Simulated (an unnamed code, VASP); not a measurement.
# BaTiO3 in VASP and in the unnamed code

Contents of POSCAR:

```
BaTiO3
1.0
    3.9940382582      0.0000000000      0.0000000000
    0.0000000000      3.9940382582      0.0000000000
    0.0000000000      0.0000000000      3.9341276843
Ba Ti O
1 1 3
Direct
    0.5000000000      0.5000000000      0.5000000000
    0.0000000000      0.0000000000      0.0000000000
    0.5000000000      0.0000000000      0.0000000000
    0.0000000000      0.5000000000      0.0000000000
    0.0000000000      0.0000000000      0.5000000000
```

INCAR.step1

```
PREC     = Accurate       # precision mode
ENCUT    = 520            # plane-wave cutoff, eV
ISMEAR   = 0              # smearing method
SIGMA    = 0.05           # smearing width, eV
LREAL    = False          # projectors in reciprocal space
LASPH    = True           # aspherical terms in the spheres
NELM     = 100            # most SCF steps
NBANDS   = 28             # bands
GGA      = PE             # functional
ALGO     = Normal         # electronic algorithm
EDIFF    = 1E-4           # SCF threshold, eV
LWAVE    = True           # write WAVECAR
LCHARG   = False          # write CHGCAR
```

Contents of INCAR.step2:

```
PREC     = Accurate       # precision mode
ENCUT    = 520            # plane-wave cutoff, eV
EDIFF    = 1E-6           # SCF threshold, eV
ISMEAR   = 0              # smearing method
SIGMA    = 0.05           # smearing width, eV
LREAL    = False          # projectors in reciprocal space
LASPH    = True           # aspherical terms in the spheres
NELM     = 100            # most SCF steps
ALGO     = Normal         # electronic algorithm
ISIF     = 2              # what is computed and relaxed
LWAVE    = False          # write WAVECAR
LCHARG   = True           # write CHGCAR
METAGGA  = R2SCAN         # meta-GGA
LMIXTAU  = True         
LELF     = True           # ELF
LVHAR    = True         
NBANDS   = 28             # bands
ISTART   = 1
```

Contents of KPOINTS:

```
Automatic mesh
0
Gamma
  8 8 8
```

Input for the unnamed code:

```yaml
crystal:
  lattice:
    - [3.9940382582, 0.0, 0.0]
    - [0.0, 3.9940382582, 0.0]
    - [0.0, 0.0, 3.9341276843]
  atoms:
    - { symbol: Ba, position: [0.5, 0.5, 0.5] }
    - { symbol: Ti, position: [0.0, 0.0, 0.0] }
    - { symbol: O, position: [0.5, 0.0, 0.0] }
    - { symbol: O, position: [0.0, 0.5, 0.0] }
    - { symbol: O, position: [0.0, 0.0, 0.5] }
basis:
  ecutwfc: 500
kpoints:
  mp_grid: { grid: [8, 8, 8] }
hamiltonian:
  xc: r2scan
scf:
  occupations: { method: gaussian, width: 0.05 }
output:
  forces: true
  stress: true
  eigenvalues: true
```

Change from the starting cell: strain -0.0150 x Voigt [0, 0, 1, 0, 0, 0], atoms carried along.

Alike in both runs: task single point; functional r2SCAN; k mesh 8 × 8 × 8; occupations gaussian, width 0.05 eV; no spin polarisation.

|  | VASP | unnamed code |
| --- | --- | --- |
| version | VASP 6.6.1 | unnamed code |
| potentials or method | VASP PAW PBE potentials, release 64 (Ba_sv, Ti_sv, O) | scalar-relativistic, plane waves, PAW |
| plane-wave cutoff (eV) | 520 | 500 |
| valence electrons in the cell | 40 | 40 |

```csv
,VASP,unnamed code,unnamed code less VASP
gap on the k mesh at the Fermi level (eV),2.15,2.18,+0.025
least direct gap on the mesh (eV),2.29,2.27,-0.017
pressure (GPa),5.0,2.9,-2.11
"traceless stress, the component that is largest in VASP (GPa)",2.30,2.22,-0.078
```

VASP's potentials were made for PBE, not for r2SCAN. With one functional, cell and mesh, what is left measures potentials, basis and numerics.

Neither program's run includes spin-orbit coupling.

Run times:

- unnamed code: 22 s of wall time on 1 thread of an AMD EPYC (Zen 3), started by `dft run input.yaml --threads 1 --pin off --max-ram 2560MiB --backend cpu --events-out ev --progress --plain --runs-dir out`.

Each time is that of a single run on a host shared with other jobs, which can slow it. A time includes anything else that the run computed. The unnamed code was a development build. These times show the scale of the cost.
